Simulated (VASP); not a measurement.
# Ge (Im-3m) in VASP: single point with LDA

Aim: the single point of Ge with LDA.

All numbers are computed with VASP 6.6.1; they aren't measurements. Logs are shortened: lines on timing, memory, paths and dates and some standing lists are left out, and cuts for length are marked.

## Step 1: The cell of the first run

It takes space group Im-3m (No. 229, cubic). Conventional cell: a = 2.778 Å, b = 2.778 Å, c = 2.778 Å, α = 90.00°, β = 90.00°, γ = 90.00°. Within 3.2 Å of Ge (site symmetry m-3m) lie 14 Ge at 2.41 to 2.78 Å.

This isn't the form of Ge at room conditions, which is diamond.

## Step 2: Single point, LDA (10.72 Å³/atom)

Contents of INCAR:

```
SYSTEM = Ge
ALGO = Normal
EDIFF = 1E-6
ENCUT = 500
GGA = CA
GGA_COMPAT = .False.
ISIF = 2
ISMEAR = -1
LASPH = .True.
LCHARG = .False.
LREAL = .False.
LWAVE = .False.
NBANDS = 13
NELM = 120
PREC = Accurate
SIGMA = 0.08
```

Contents of KPOINTS:

```
k-points
0
Gamma
  19 19 19
  0 0 0
```

Contents of POSCAR:

```
Ge
1.0
   -1.3888579661      1.3888579661      1.3888579661
    1.3888579661     -1.3888579661      1.3888579661
    1.3888579661      1.3888579661     -1.3888579661
Ge
1
Direct
    0.0000000000      0.0000000000      0.0000000000
```

Potentials or basis: VASP PAW LDA potentials, release 64 (Ge_d).

The run is started by

```console
cat potpaw_LDA.64/Ge_d/POTCAR > POTCAR
mpirun -np 1 vasp_std > vasp.out
```

OUTCAR:

```text
SYSTEM = Ge
   EDIFF = 1E-6
   ENCUT = 500
   GGA = CA
   ISIF = 2
   ISMEAR = -1
   LASPH = .True.
   LREAL = .False.
   NELM = 120
   PREC = Accurate

 ion  position               nearest neighbor table
   1  0.000  0.000  0.000-

  LATTYP: Found a body centered cubic cell.
 ALAT       =     2.7777159322

  Lattice vectors:

 A1 = (  -1.3888579661,   1.3888579661,   1.3888579661)
 A2 = (   1.3888579661,  -1.3888579661,   1.3888579661)
 A3 = (   1.3888579661,   1.3888579661,  -1.3888579661)

Analysis of symmetry for initial positions (statically):
=====================================================================
 Subroutine PRICEL returns:
 Original cell was already a primitive cell.

 Routine SETGRP: Setting up the symmetry group for a
 body centered cubic supercell.

 Subroutine GETGRP returns: Found 48 space group operations
 (whereof 48 operations were pure point group operations)
 out of a pool of 48 trial point group operations.

The static configuration has the point symmetry O_h .

Analysis of symmetry for dynamics (positions and initial velocities):
=====================================================================
 Subroutine PRICEL returns:
 Original cell was already a primitive cell.

 Routine SETGRP: Setting up the symmetry group for a
 body centered cubic supercell.

 Subroutine GETGRP returns: Found 48 space group operations
 (whereof 48 operations were pure point group operations)
 out of a pool of 48 trial point group operations.

The dynamic configuration has the point symmetry O_h .

 Subroutine INISYM returns: Found 48 space group operations
 (whereof 48 operations are pure point group operations),
 and found     1 'primitive' translations

----------------------------------------------------------------------------------------

                                     Primitive cell

  volume of cell :      10.7160

  direct lattice vectors                    reciprocal lattice vectors
    -1.388857966  1.388857966  1.388857966     0.000000000  0.360008015  0.360008015
     1.388857966 -1.388857966  1.388857966     0.360008015  0.000000000  0.360008015
     1.388857966  1.388857966 -1.388857966     0.360008015  0.360008015  0.000000000

  length of vectors
     2.405572562  2.405572562  2.405572562     0.509128218  0.509128218  0.509128218

  position of ions in fractional coordinates (direct lattice)
     0.000000000  0.000000000  0.000000000

  ion indices of the primitive-cell ions
   primitive index   ion index
                 1           1

----------------------------------------------------------------------------------------

 KPOINTS: k-points

Automatic generation of k-mesh.
 Grid dimensions read from file:
 generate k-points for:   19   19   19

 Generating k-lattice:

  Cartesian coordinates                     Fractional coordinates (reciprocal lattice)
     0.000000000  0.018947790  0.018947790     0.052631579  0.000000000  0.000000000
     0.018947790  0.000000000  0.018947790     0.000000000  0.052631579  0.000000000
     0.018947790  0.018947790  0.000000000     0.000000000  0.000000000  0.052631579

  Length of vectors
     0.026796222  0.026796222  0.026796222

  Shift w.r.t. Gamma in fractional coordinates (k-lattice)
     0.000000000  0.000000000  0.000000000

 Subroutine IBZKPT returns following result:
 ===========================================

 Found    220 irreducible k-points:

 Following reciprocal coordinates:
            Coordinates               Weight
  0.000000  0.000000  0.000000      1.000000
  0.052632  0.000000  0.000000     12.000000
  0.105263  0.000000  0.000000     12.000000
  0.157895  0.000000  0.000000     12.000000
  0.210526  0.000000  0.000000     12.000000
  0.263158  0.000000  0.000000     12.000000
[... 16 lines left out ...]
  0.263158  0.105263  0.000000     48.000000
  0.315789  0.105263  0.000000     48.000000
 [... further k-points ...]
   k-points           NKPTS =    220   k-points in BZ     NKDIM =    220   number of bands    NBANDS=     13
   number of dos      NEDOS =    301   number of ions     NIONS =      1
   total plane-waves  NPLWV =   5832
   dimension x,y,z NGX =    18 NGY =   18 NGZ =   18
   dimension x,y,z NGXF=    36 NGYF=   36 NGZF=   36
   ions per type =               1
   NGX,Y,Z   is equivalent  to a cutoff of  12.44, 12.44, 12.44 a.u.
   NGXF,Y,Z  is equivalent  to a cutoff of  24.88, 24.88, 24.88 a.u.
 SYSTEM =  Ge
   PREC   = accura    normal or accurate (medium, high low for compatibility)
   ISTART =      0    job   : 0-new  1-cont  2-samecut
   ICHARG =      2    charge: 1-file 2-atom 10-const
   ISPIN  =      1    spin polarized calculation?
   LNONCOLLINEAR =      F non collinear calculations
   LSORBIT =      F    spin-orbit coupling
   LASPH  =      T    aspherical Exc in radial PAW
   ENCUT  =  500.0 eV  36.75 Ry    6.06 a.u.   4.39  4.39  4.39*2*pi/ulx,y,z
   NELM   =    120;   NELMIN=  2; NELMDL= -5     # of ELM steps
   EDIFF  = 0.1E-05   stopping-criterion for ELM
   LREAL  =      F    real-space projection
   EDIFFG = 0.1E-04   stopping-criterion for IOM
   NSW    =      0    number of steps for IOM
   IBRION =     -1    ionic relax: 0-MD 1-quasi-New 2-CG
   NFREE  =      0    steps in history (QN), initial steepest desc. (CG)
   ISIF   =      2    stress and relaxation
   ISYM   =      2    0-nonsym 1-usesym 2-fastsym
   POTIM  = 0.5000    time-step for ionic-motion
   TEBEG  =    0.0;   TEEND  =   0.0 temperature during run
   PSTRESS=    0.0 pullay stress
   NELECT =      14.0000    total number of electrons
   NUPDOWN=      -1.0000    fix difference up-down
   EMIN   =  10.00;   EMAX   =-10.00  energy-range for DOS
   EFERMI =   0.00;   METHOD = LEGACY
   ISMEAR =    -1;   SIGMA  =   0.08  broadening in eV -4-tet -1-fermi 0-gaus
   EFERMI_NEDOS =   21; number of points for ismear=-14 and -15
   IALGO  =     38    algorithm
   IMIX   =      4    mixing-type and parameters
     AMIX     =   0.40;   BMIX     =  1.00
     AMIX_MAG =   1.60;   BMIX_MAG =  1.00
  volume/ion in A,a.u.               =      10.72        72.32
  Fermi-wavevector in a.u.,A,eV,Ry     =   1.789670  3.381986 43.578365  3.202919
  Thomas-Fermi vector in A             =   2.852597
   LORBIT       =      0    0 simple, 1 ext, 2 COOP (PROOUT), +10 PAW based schemes
   GGA     = CA    functional components
   LHFCALC =     F    Hartree Fock is set to
   AEXX    =    0.0000 exact exchange contribution
   IVDW    =     0    specifies the selected vdW correction
   LEPSILON=     F    determine dielectric tensor
   LRPA    =     F    only Hartree local field effects (RPA)
 non-spin polarized calculation
  energy-cutoff  :      500.00
  volume of cell :       10.72
 maximum number of plane-waves:       279
 NGX is ok and might be reduce to    18

 number of electron      14.0000017 magnetization

 Free energy of the ion-electron system (eV)
  ---------------------------------------------------
  ext. energy  EPLUGINS =         0.00000000
  ---------------------------------------------------
  free energy    TOTEN  =        -3.08780207 eV

  energy without entropy =       -3.08002606  energy(sigma->0) =       -3.08391407

 E-fermi :  14.5248     XC(G=0): -14.7864

 val. band max:       14.5022314620   @ k =  -0.4211  -0.4737   0.1579
 cond. band min:      14.5387541771   @ k =  -0.3158   0.3158   0.1053
 fundamental gap:      0.0365227151
 Fermi energy:        14.5248467806

 k-point     1 :       0.0000    0.0000    0.0000
  band No.  band energies     occupation
      1     -11.1857      2.00000
      2     -11.1857      2.00000
      3     -11.1857      2.00000
      4     -10.7923      2.00000
      5     -10.7923      2.00000
      6      -4.8870      2.00000
      7      31.2614      0.00000
      8      31.2614      0.00000
      9      31.2614      0.00000
     10      34.5995      0.00000
     11      34.5995      0.00000
     12      34.5995      0.00000
     13      35.0137      0.00000

 k-point     2 :       0.0526    0.0000    0.0000
  band No.  band energies     occupation
      1     -11.1907      2.00000
      2     -11.1824      2.00000
      3     -11.1693      2.00000
      4     -10.7974      2.00000
      5     -10.7924      2.00000
      6      -4.7756      2.00000
      7      29.7473      0.00000
      8      30.3522      0.00000
      9      30.9086      0.00000
     10      33.1097      0.00000
     11      33.1136      0.00000
     12      34.2279      0.00000
     13      36.0485      0.00000

 k-point     3 :       0.1053    0.0000    0.0000
  band No.  band energies     occupation
      1     -11.2049      2.00000
      2     -11.1742      2.00000
      3     -11.1212      2.00000
      4     -10.8111      2.00000
      5     -10.7925      2.00000
      6      -4.4401      2.00000
      7      26.6544      0.00000
      8      28.7559      0.00000
      9      29.9342      0.00000
     10      31.6429      0.00000
     11      32.1671      0.00000
     12      34.1229      0.00000
     13      36.8231      0.00000
[... 305 lines left out ...]
 k-point    23 :       0.2632    0.1053    0.0000
  band No.  band energies     occupation
      1     -11.2949      2.00000
      2     -11.2035      2.00000
      3     -10.8535      2.00000
      4     -10.8063      2.00000
      5     -10.7459      2.00000
      6      -0.4516      2.00000
      7      14.4450      1.46131
      8      20.3085      0.00000
      9      24.0244      0.00000
     10      29.8207      0.00000
     11      32.8943      0.00000
     12      35.7220      0.00000
     13      42.9067      0.00000

 k-point    24 :       0.3158    0.1053    0.0000
  band No.  band energies     occupation
      1     -11.3176      2.00000
      2     -11.2310      2.00000
      3     -10.8403      2.00000
      4     -10.8031      2.00000
      5     -10.6748      2.00000
      6       1.0336      2.00000
      7      11.7216      2.00000
      8      19.6167      0.00000
      9      23.3588      0.00000
     10      29.3278      0.00000
     11      32.6614      0.00000
     12      36.8445      0.00000
     13      43.6248      0.00000

 [... further k-points ...]
[... 5 lines left out ...]
  --------------------------------------------------------------------------------------
  -------------------------------------------------------------------------------------
  Total        8.6512419      8.6512419      8.6512419      0.0000000      0.0000000      0.0000000
  in kB     1293.4675692   1293.4675692   1293.4675692      0.0000000      0.0000000      0.0000000
  external PRESSURE =    1293.4675692 kB  Pullay stress =       0.0000000 kB

 VOLUME and BASIS-vectors are now :
 -----------------------------------------------------------------------------
  energy-cutoff  :      500.00
  volume of cell :       10.72
      direct lattice vectors                 reciprocal lattice vectors
    -1.388857966  1.388857966  1.388857966     0.000000000  0.360008015  0.360008015
     1.388857966 -1.388857966  1.388857966     0.360008015  0.000000000  0.360008015
     1.388857966  1.388857966 -1.388857966     0.360008015  0.360008015  0.000000000

 POSITION                                       TOTAL-FORCE (eV/Angst)
 -----------------------------------------------------------------------------------
      0.00000      0.00000      0.00000         0.000000     -0.000000      0.000000
 -----------------------------------------------------------------------------------
    total drift:                                0.000000      0.000000      0.000000

  FREE ENERGIE OF THE ION-ELECTRON SYSTEM (eV)
  ---------------------------------------------------
  free  energy   TOTEN  =        -3.0878020721 eV

  energy  without entropy=       -3.0800260644  energy(sigma->0) =       -3.08391407
```

Run time: 25 s. Hardware: 1 thread of Intel Xeon (Emerald Rapids), shared host; peak memory 0.14 GiB.

What came out:

* Free energy: -3.0878 eV
* Pressure: 129.3 GPa
* Band gap on the k mesh: zero (bands 7 and 8 overlap by 22.43 eV)

Caveat: the cell stands under pressure.

The gap in the log of VASP goes by the Fermi energy; the results here count the filled bands.